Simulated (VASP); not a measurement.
Crystal: Ca4Dy.

```
CELL_PARAMETERS angstrom
0.00000 5.20048 5.20048
5.20048 0.00000 5.20048
5.20048 5.20048 0.00000
ATOMIC_POSITIONS crystal
Ca 0.74682 0.25318 0.25318
Ca 0.25318 0.74682 0.74682
Ca 0.25318 0.74682 0.25318
Ca 0.74682 0.25318 0.74682
Ca 0.25318 0.25318 0.74682
Ca 0.74682 0.74682 0.25318
Ca 0.25000 0.25000 0.25000
Ca 0.75000 0.75000 0.75000
Dy 0.00000 0.00000 0.00000
Dy 0.50000 0.50000 0.50000
```

The cell was generated, and may not be a known phase.

| Quantity | Value |
| --- | --- |
| Program | VASP 6.6.1 |
| Task | relaxation of cell and atoms |
| Functional | PBE |
| Potentials or basis | VASP PAW PBE potentials, release 64 (Ca_sv, Dy_3), 4f in core |
| Cutoff | 500 eV |
| k mesh | 3 × 3 × 3 |
| Occupations | gaussian, width 0.2 eV |
| Spin | no spin polarisation |

At the start: pressure 12.5 GPa; volume 28.13 Å³/atom.

Task: How do energy, volume and symmetry change on relaxing?

Result: Over 5 steps the energy falls by 451.1 meV/atom and the volume is 45.85 Å³/atom (+63.0 %); space group Pm-3m (No. 221, to 0.1 Å) before and after.

The path:
```tsv
step	energy change (eV)	largest force (eV/Å)	pressure (GPa)	volume (Å³)
1	0.0000	0.3950	12.50	281.29
2	-3.9715	0.0624	2.60	380.43
3	-4.4332	0.0281	0.85	424.58
4	-4.2298	0.0162	-1.22	522.87
5	-4.5108	0.0070	-0.07	458.54
```

Final structure:
```yaml
crystal:
  lattice:
    - [0.00000, 6.12045, 6.12045]
    - [6.12045, 0.00000, 6.12045]
    - [6.12045, 6.12045, 0.00000]
  atoms:
    - { symbol: Ca, position: [0.74980, 0.25020, 0.25020] }
    - { symbol: Ca, position: [0.25020, 0.74980, 0.74980] }
    - { symbol: Ca, position: [0.25020, 0.74980, 0.25020] }
    - { symbol: Ca, position: [0.74980, 0.25020, 0.74980] }
    - { symbol: Ca, position: [0.25020, 0.25020, 0.74980] }
    - { symbol: Ca, position: [0.74980, 0.74980, 0.25020] }
    - { symbol: Ca, position: [0.25000, 0.25000, 0.25000] }
    - { symbol: Ca, position: [0.75000, 0.75000, 0.75000] }
    - { symbol: Dy, position: [0.00000, 0.00000, 0.00000] }
    - { symbol: Dy, position: [0.50000, 0.50000, 0.50000] }
```

Caveat: the volume moved by over 15 % at a fixed basis, so the end points are rough.

The PBE cell relaxation behind this (10 atoms in its input) took 6.9 min of wall time on one MPI rank of AMD EPYC 9R45 (Zen 5). Launch command: `mpirun -np 1 vasp_std > vasp.out`. The host was shared with other jobs, which can slow a run.
